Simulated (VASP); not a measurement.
# H3CCl in VASP: notebook

H3CCl is run at these levels: PBE+D3(BJ); tasks: single point, relaxation of the atoms.

All numbers are computed with VASP 6.6.1; they aren't measurements. Logs are shortened: lines on timing, memory, paths and dates and some standing lists are left out, and cuts for length are marked.

## 1. The cell of the first run

The cell holds a disordered packing, 40 atoms: a = 8.382 Å, b = 8.382 Å, c = 8.382 Å, α = 90.00°, β = 90.00°, γ = 90.00°.

## 2. Single point, PBE+D3(BJ)

File INCAR:

```
SYSTEM = H3CCl
ALGO = Normal
EDIFF = 1E-6
ENCUT = 520
GGA = PE
GGA_COMPAT = .False.
ISIF = 2
ISMEAR = -1
IVDW = 12
LASPH = .True.
LCHARG = .False.
LREAL = Auto
LWAVE = .False.
NBANDS = 82
NELM = 120
PREC = Accurate
SIGMA = 0.02
```

File KPOINTS:

```
k-points
0
Gamma
  1 1 1
  0 0 0
```

File POSCAR:

```
H3CCl
1.0
    8.3815160000      0.0000000000      0.0000000000
    0.0000000000      8.3815160000      0.0000000000
    0.0000000000      0.0000000000      8.3815160000
C Cl H
8 8 24
Direct
    0.4450865452      0.4378444186      0.5176151904
    0.7381480868      0.3926497307      0.0291832647
    0.8547260424      0.8842553066      0.8446562650
    0.9547556790      0.0196384520      0.3311214821
    0.4024570257      0.9603513255      0.5807183331
    0.9447932808      0.4879904781      0.4788393890
    0.1954658322      0.2786846675      0.0541548808
    0.3298925875      0.8236338152      0.1222332571
    0.5153602284      0.5471563856      0.6914978150
    0.6847090670      0.5597436072      0.1464054951
    1.0505617361      0.7884731115      0.7977793039
    0.8150912078     -0.1179261604      0.4196973435
    0.5001839763      1.0421742320      0.7779976797
    0.9861819747      0.3193455695      0.6145189009
    0.2904486491      0.2243627525      0.2418894148
    0.2641168972      0.7396156018      0.3119841327
    0.5396159836      0.4589384546      0.4236942338
    0.4371882127      0.3081304146      0.5380649515
    0.3256451458      0.4804858691      0.4861769637
    0.8571957627      0.4065612951     -0.0163216296
    0.7455333856      0.2862847246      0.1087631402
    0.6552155958      0.3697302493     -0.0672551362
    0.7901911778      0.9336019880      0.7442329049
    0.7855500127      0.7874351132      0.9028080362
    0.8853052360      0.9737617872      0.9331128163
    1.0557040039      0.0345522218      0.4087446710
    0.9729624092     -0.0293980230      0.2184568997
    0.8994912138      0.1432437759      0.3112086167
    0.4913908176      0.9544574036      0.4822993835
    0.3749918273      0.8371993802      0.6086607721
    0.3073429675      1.0392153400      0.5270764859
    0.8154014143      0.5160760893      0.4928941256
    0.9989481616      0.6078375320      0.5084044462
    0.9784506765      0.4467688184      0.3566538559
    0.1537907939      0.4027553011      0.0732922302
    0.2864159658      0.2521023643     -0.0421045548
    0.1019982543      0.1948096263      0.0351607036
    0.2176455906      0.8079683914      0.0446219992
    0.3699450076      0.9456761760      0.1086080370
    0.4242669226      0.7491126904      0.0910097887
```

Potentials or basis: VASP PAW PBE potentials, release 64 (C, Cl, H).

On the command line:

```bash
$ cat potpaw_PBE.64/C/POTCAR potpaw_PBE.64/Cl/POTCAR potpaw_PBE.64/H/POTCAR > POTCAR
$ mpirun -np 1 vasp_gam > vasp.out
```

OUTCAR:

```text
SYSTEM = H3CCl
   EDIFF = 1E-6
   ENCUT = 520
   GGA = PE
   ISIF = 2
   ISMEAR = -1
   IVDW = 12
   LASPH = .True.
   LREAL = Auto
   NELM = 120
   PREC = Accurate
 IVDW          = 12

 ion  position               nearest neighbor table
   1  0.445  0.438  0.518-  19 1.10  18 1.10  17 1.13   9 1.82
   2  0.738  0.393  0.029-  20 1.07  22 1.08  21 1.12  10 1.77
   3  0.855  0.884  0.845-  23 1.08  25 1.09  24 1.11  11 1.87
   4  0.955  0.020  0.331-  27 1.04  26 1.07  28 1.15  12 1.80
   5  0.402  0.960  0.581-  30 1.08  29 1.11  31 1.13  13 1.97
   6  0.945  0.488  0.479-  32 1.12  34 1.12  33 1.13  14 1.85
   7  0.195  0.279  0.054-  37 1.06  35 1.11  36 1.13  15 1.82
   8  0.330  0.824  0.122-  40 1.04  39 1.08  38 1.15  16 1.82
   9  0.515  0.547  0.691-   1 1.82
  10  0.685  0.560  0.146-   2 1.77
  11  0.051  0.788  0.798-   3 1.87
  12  0.815  0.882  0.420-   4 1.80
  13  0.500  0.042  0.778-   5 1.97
  14  0.986  0.319  0.615-   6 1.85
[... 24 lines left out ...]
  39  0.370  0.946  0.109-   8 1.08
  40  0.424  0.749  0.091-   8 1.04

  LATTYP: Found a simple cubic cell.
 ALAT       =     8.3815160000

  Lattice vectors:

 A1 = (   8.3815160000,   0.0000000000,   0.0000000000)
 A2 = (   0.0000000000,   8.3815160000,   0.0000000000)
 A3 = (   0.0000000000,   0.0000000000,   8.3815160000)

Analysis of symmetry for initial positions (statically):
=====================================================================
 Subroutine PRICEL returns:
 Original cell was already a primitive cell.

 Routine SETGRP: Setting up the symmetry group for a
 simple cubic supercell.

 Subroutine GETGRP returns: Found  1 space group operations
 (whereof  1 operations were pure point group operations)
 out of a pool of 48 trial point group operations.

The static configuration has the point symmetry C_1 .

Analysis of symmetry for dynamics (positions and initial velocities):
=====================================================================
 Subroutine PRICEL returns:
 Original cell was already a primitive cell.

 Routine SETGRP: Setting up the symmetry group for a
 simple cubic supercell.

 Subroutine GETGRP returns: Found  1 space group operations
 (whereof  1 operations were pure point group operations)
 out of a pool of 48 trial point group operations.

The dynamic configuration has the point symmetry C_1 .

 Subroutine INISYM returns: Found  1 space group operations
 (whereof  1 operations are pure point group operations),
 and found     1 'primitive' translations

----------------------------------------------------------------------------------------

                                     Primitive cell

  volume of cell :     588.7999

  direct lattice vectors                    reciprocal lattice vectors
     8.381516000  0.000000000  0.000000000     0.119310158  0.000000000  0.000000000
     0.000000000  8.381516000  0.000000000     0.000000000  0.119310158  0.000000000
     0.000000000  0.000000000  8.381516000     0.000000000  0.000000000  0.119310158

  length of vectors
     8.381516000  8.381516000  8.381516000     0.119310158  0.119310158  0.119310158

  position of ions in fractional coordinates (direct lattice)
     0.445086545  0.437844419  0.517615190
     0.738148087  0.392649731  0.029183265
     0.854726042  0.884255307  0.844656265
     0.954755679  0.019638452  0.331121482
     0.402457026  0.960351325  0.580718333
     0.944793281  0.487990478  0.478839389
[... 32 lines left out ...]
     0.369945008  0.945676176  0.108608037
     0.424266923  0.749112690  0.091009789

  ion indices of the primitive-cell ions
   primitive index   ion index
                 1           1
                 2           2
                 3           3
                 4           4
                 5           5
                 6           6
[... 32 lines left out ...]
                39          39
                40          40

----------------------------------------------------------------------------------------

 KPOINTS: k-points

Automatic generation of k-mesh.
 Grid dimensions read from file:
 generate k-points for:    1    1    1

 Generating k-lattice:

  Cartesian coordinates                     Fractional coordinates (reciprocal lattice)
     0.119310158  0.000000000  0.000000000     1.000000000  0.000000000  0.000000000
     0.000000000  0.119310158  0.000000000     0.000000000  1.000000000  0.000000000
     0.000000000  0.000000000  0.119310158     0.000000000  0.000000000  1.000000000

  Length of vectors
     0.119310158  0.119310158  0.119310158

  Shift w.r.t. Gamma in fractional coordinates (k-lattice)
     0.000000000  0.000000000  0.000000000

 Subroutine IBZKPT returns following result:
 ===========================================

 Found      1 irreducible k-points:

 Following reciprocal coordinates:
            Coordinates               Weight
  0.000000  0.000000  0.000000      1.000000
   k-points           NKPTS =      1   k-points in BZ     NKDIM =      1   number of bands    NBANDS=     82
   number of dos      NEDOS =    301   number of ions     NIONS =     40
   total plane-waves  NPLWV = 262144
   dimension x,y,z NGX =    64 NGY =   64 NGZ =   64
   dimension x,y,z NGXF=   128 NGYF=  128 NGZF=  128
   ions per type =               8   8  24
   NGX,Y,Z   is equivalent  to a cutoff of  12.69, 12.69, 12.69 a.u.
   NGXF,Y,Z  is equivalent  to a cutoff of  25.39, 25.39, 25.39 a.u.
 SYSTEM =  H3CCl
   PREC   = accura    normal or accurate (medium, high low for compatibility)
   ISTART =      0    job   : 0-new  1-cont  2-samecut
   ICHARG =      2    charge: 1-file 2-atom 10-const
   ISPIN  =      1    spin polarized calculation?
   LNONCOLLINEAR =      F non collinear calculations
   LSORBIT =      F    spin-orbit coupling
   LASPH  =      T    aspherical Exc in radial PAW
   ENCUT  =  520.0 eV  38.22 Ry    6.18 a.u.  15.58 15.58 15.58*2*pi/ulx,y,z
   NELM   =    120;   NELMIN=  2; NELMDL= -5     # of ELM steps
   EDIFF  = 0.1E-05   stopping-criterion for ELM
   LREAL  =      T    real-space projection
   EDIFFG = 0.1E-04   stopping-criterion for IOM
   NSW    =      0    number of steps for IOM
   IBRION =     -1    ionic relax: 0-MD 1-quasi-New 2-CG
   NFREE  =      0    steps in history (QN), initial steepest desc. (CG)
   ISIF   =      2    stress and relaxation
   ISYM   =      2    0-nonsym 1-usesym 2-fastsym
   POTIM  = 0.5000    time-step for ionic-motion
   TEBEG  =    0.0;   TEEND  =   0.0 temperature during run
   PSTRESS=    0.0 pullay stress
   NELECT =     112.0000    total number of electrons
   NUPDOWN=      -1.0000    fix difference up-down
   EMIN   =  10.00;   EMAX   =-10.00  energy-range for DOS
   EFERMI =   0.00;   METHOD = LEGACY
   ISMEAR =    -1;   SIGMA  =   0.02  broadening in eV -4-tet -1-fermi 0-gaus
   EFERMI_NEDOS =   21; number of points for ismear=-14 and -15
   IALGO  =     38    algorithm
   IMIX   =      4    mixing-type and parameters
     AMIX     =   0.40;   BMIX     =  1.00
     AMIX_MAG =   1.60;   BMIX_MAG =  1.00
  volume/ion in A,a.u.               =      14.72        99.34
  Fermi-wavevector in a.u.,A,eV,Ry     =   0.941510  1.779196 12.060763  0.886441
  Thomas-Fermi vector in A             =   2.069028
   LORBIT       =      0    0 simple, 1 ext, 2 COOP (PROOUT), +10 PAW based schemes
   GGA     = PE    functional components
   LHFCALC =     F    Hartree Fock is set to
   AEXX    =    0.0000 exact exchange contribution
   IVDW    =    12    specifies the selected vdW correction
   LEPSILON=     F    determine dielectric tensor
   LRPA    =     F    only Hartree local field effects (RPA)
 non-spin polarized calculation
  energy-cutoff  :      520.00
  volume of cell :      588.80
 maximum number of plane-waves:      7896
 NGX is ok and might be reduce to    64

 number of electron     111.9999998 magnetization

 Free energy of the ion-electron system (eV)
  ---------------------------------------------------
  ext. energy  EPLUGINS =         0.00000000
  ---------------------------------------------------
  free energy    TOTEN  =      -178.22532623 eV

  energy without entropy =     -178.22532623  energy(sigma->0) =     -178.22532623

 E-fermi :  -2.2158     XC(G=0):  -6.7418

 val. band max:       -2.7438575143   @ k =   0.0000   0.0000   0.0000
 cond. band min:       2.1610816781   @ k =   0.0000   0.0000   0.0000
 fundamental gap:      4.9049391924
 Fermi energy:        -2.2158239116

 k-point     1 :       0.0000    0.0000    0.0000
  band No.  band energies     occupation
      1     -17.5136      2.00000
      2     -17.3575      2.00000
      3     -17.2219      2.00000
      4     -17.0513      2.00000
      5     -16.9621      2.00000
      6     -16.8200      2.00000
[... 60 lines left out ...]
     67       4.6159      0.00000
     68       4.9173      0.00000
 [bands above 68 left out]

------------------------ aborting loop because EDIFF is reached ----------------------------------------

 Edisp (eV)   -2.17626

 E8    (eV) :    -0.5750

  FORCE on cell =-STRESS in cart. coord.  units (eV):
  Direction    XX          YY          ZZ          XY          YZ          ZX
  --------------------------------------------------------------------------------------
  -------------------------------------------------------------------------------------
  Total      -3.61330    -6.00875    -5.57257     0.58363     1.50323    -1.38418
  in kB      -9.83213   -16.35034   -15.16347     1.58811     4.09043    -3.76647
  external pressure =      -13.78 kB  Pullay stress =        0.00 kB

 VOLUME and BASIS-vectors are now :
 -----------------------------------------------------------------------------
  energy-cutoff  :      520.00
  volume of cell :      588.80
      direct lattice vectors                 reciprocal lattice vectors
     8.381516000  0.000000000  0.000000000     0.119310158  0.000000000  0.000000000
     0.000000000  8.381516000  0.000000000     0.000000000  0.119310158  0.000000000
     0.000000000  0.000000000  8.381516000     0.000000000  0.000000000  0.119310158

 POSITION                                       TOTAL-FORCE (eV/Angst)
 -----------------------------------------------------------------------------------
      3.73050      3.66980      4.33840         0.931513     -0.011371     -0.432619
      6.18680      3.29100      0.24460         0.195421     -1.229165      0.856348
      7.16390      7.41140      7.07950         0.701548     -1.349950      0.861678
      8.00230      0.16460      2.77530        -1.915687      1.782390      0.905975
      3.37320      8.04920      4.86730         0.915410      0.857381     -0.312467
      7.91880      4.09010      4.01340        -0.564969      0.421321      0.063331
[... 32 lines left out ...]
      3.10070      7.92620      0.91030        -0.110586      0.578866      1.031716
      3.55600      6.27870      0.76280         1.267207     -1.278656     -0.876004
 -----------------------------------------------------------------------------------
    total drift:                                0.012550      0.008459      0.006654

  FREE ENERGIE OF THE ION-ELECTRON SYSTEM (eV)
  ---------------------------------------------------
  free  energy   TOTEN  =      -180.4015900233 eV

  energy  without entropy=     -180.4015900233  energy(sigma->0) =     -180.40159002
```

Wall time 2.3 min (1 thread of Intel Xeon 8481C, shared host); peak memory 0.51 GiB.

What came out:

| Quantity | Value |
| --- | --- |
| Free energy | -180.4016 eV |
| Pressure | -1.4 GPa |
| Largest force | 3.063 eV/Å |
| Band gap on the k mesh | 4.91 eV |
| Dispersion energy per atom | -0.054 eV |

Forces in eV/Å, atoms in the order of the input:
```
C    0.932 -0.011 -0.433
C    0.195 -1.229  0.856
C    0.702 -1.350  0.862
C   -1.916  1.782  0.906
C    0.915  0.857 -0.312
C   -0.565  0.421  0.063
C    1.600  0.093  0.074
C   -2.976 -0.331 -0.644
Cl  -0.324 -0.424 -0.335
Cl  -0.073  0.173 -0.126
Cl  -1.078  0.574 -0.185
Cl   0.043  0.469  0.047
Cl  -1.141 -0.403 -1.989
Cl   0.081  1.104 -0.377
Cl  -0.109  0.115 -0.363
Cl   0.262  0.853 -0.302
H   -1.094 -0.032  0.526
H    0.200  0.268  0.517
H    0.330  0.151 -0.058
H    0.555  0.449 -0.445
H   -0.339  0.396 -0.216
H   -0.326  0.176 -0.183
H    0.375 -0.023 -0.517
H    0.158  0.424 -0.258
H   -0.067  0.326  0.111
H    0.494 -0.242  0.111
H    0.953 -0.778 -1.673
H    0.242 -1.283  0.504
H    0.327  0.243  0.852
H   -0.542  0.003  0.339
H    0.331 -0.531  1.331
H    0.488 -0.598 -0.345
H    0.336 -1.299  0.150
H   -0.298  0.323  0.712
H    0.282 -0.440 -0.596
H   -0.676  0.862  0.679
H   -1.025 -0.471 -0.003
H    1.589  0.081  0.564
H   -0.111  0.579  1.032
H    1.267 -1.279 -0.876
```

Stress tensor (GPa, compression positive):
```
-0.98  0.16 -0.38
 0.16 -1.64  0.41
-0.38  0.41 -1.52
```

Levels at points of the mesh, in eV from the valence-band top:
```
           k point  band 54  band 55  band 56  band 57  band 58  band 59
(0.00, 0.00, 0.00)    -0.14    -0.10     0.00     4.90     5.53     5.74
```

Caveat: the k points lie up to 0.75 Å⁻¹ apart; the atoms stand as in a frame of molecular dynamics.

[end of part 1 of 2]
